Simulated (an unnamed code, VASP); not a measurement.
Ca3MgN2: VASP beside the unnamed code

INCAR

```
SYSTEM = Ca3MgN2
PREC = Accurate
ENCUT = 600
EDIFF = 1E-6
ISMEAR = 0
SIGMA = 0.1
LREAL = .FALSE.
LASPH = .TRUE.
NELM = 100
ALGO = Normal
ISIF = 3
LWAVE = .FALSE.
LCHARG = .FALSE.
GGA = PE
IBRION = 2
NSW = 90
EDIFFG = -0.04
```

The input KPOINTS:

```
regular mesh
0
G
  6 6 6
  0 0 0
```

File POSCAR:

```
Ca3MgN2
1.0
    2.7423375300      1.5832893100      3.2952716200
   -2.7423375300      1.5832893100      3.2952716200
    0.0000000000     -3.1665786200      3.2952716200
Ca Mg N
3 1 2
Direct
    0.1612730000      0.8387270000      0.5000000000
    0.5000000000      0.1612730000      0.8387270000
    0.8387270000      0.5000000000      0.1612730000
    0.0000000000      0.0000000000      0.0000000000
    0.3349770000      0.3349770000      0.3349770000
    0.6650230000      0.6650230000      0.6650230000
```

Input for the unnamed code:

```yaml
crystal:
  lattice:
    - [2.74233753, 1.58328931, 3.29527162]
    - [-2.74233753, 1.58328931, 3.29527162]
    - [0.0, -3.16657862, 3.29527162]
  atoms:
    - { symbol: Ca, position: [0.161273, 0.838727, 0.5] }
    - { symbol: Ca, position: [0.5, 0.161273, 0.838727] }
    - { symbol: Ca, position: [0.838727, 0.5, 0.161273] }
    - { symbol: Mg, position: [0.0, 0.0, 0.0] }
    - { symbol: "N", position: [0.334977, 0.334977, 0.334977] }
    - { symbol: "N", position: [0.665023, 0.665023, 0.665023] }
basis:
  ecutwfc: 420
kpoints:
  mp_grid: { grid: [6, 6, 6] }
hamiltonian:
  xc: pbe
scf:
  occupations: { method: gaussian, width: 0.1 }
  lower_state_search: "off"
output:
  forces: true
  stress: true
  eigenvalues: true
relax:
  adjacent_minimum: "off"
  f_tol: 0.04
  max_steps: 70
  cell: { stress_tol: 0.4 }
```

Alike in both runs: task relaxation of cell and atoms; functional PBE; k mesh 6 × 6 × 6; occupations gaussian, width 0.1 eV; no spin polarisation.

```csv
,VASP,unnamed code
version,VASP 6.6.1,unnamed code
potentials or method,"VASP PAW PBE potentials, release 64 (Ca_sv, Mg, N), cutoff 600 eV","scalar-relativistic, plane waves, PAW"
valence electrons in the cell,42,50
```

```tsv
	VASP	unnamed code	unnamed code less VASP
gap on the k mesh at the Fermi level, each at its own relaxed structure (eV)	0.10	0.06	-0.036
relaxed volume (Å³/atom)	19.49	19.74	+0.249
relaxed length of the cell vector where the two differ most in proportion (Å)	4.899	4.917	+0.0180
```

VASP's potentials hold 42 valence electrons a cell and the unnamed code's 50, so a difference there can come from the potentials and not from the codes.

Noted on VASP's run: the volume moved by over 15 %.

Time and hardware:

|  | VASP | unnamed code |
| --- | --- | --- |
| wall time | not given | 109 s |
| run on | 1 core | 1 thread |
| processor | Intel Xeon Platinum 8488C (Sapphire Rapids) | Arm Neoverse V2 |
| launch command | `mpirun -np 1 vasp_std > vasp.out` | `dft run input.yaml --threads 1 --pin off --max-ram 2560MiB --backend cpu --events-out ev --progress --plain --runs-dir out` |

Each time is that of a single run on a host shared with other jobs, which can slow it. The unnamed code's time covers its whole relaxation, of 11 steps. The unnamed code was a development build.
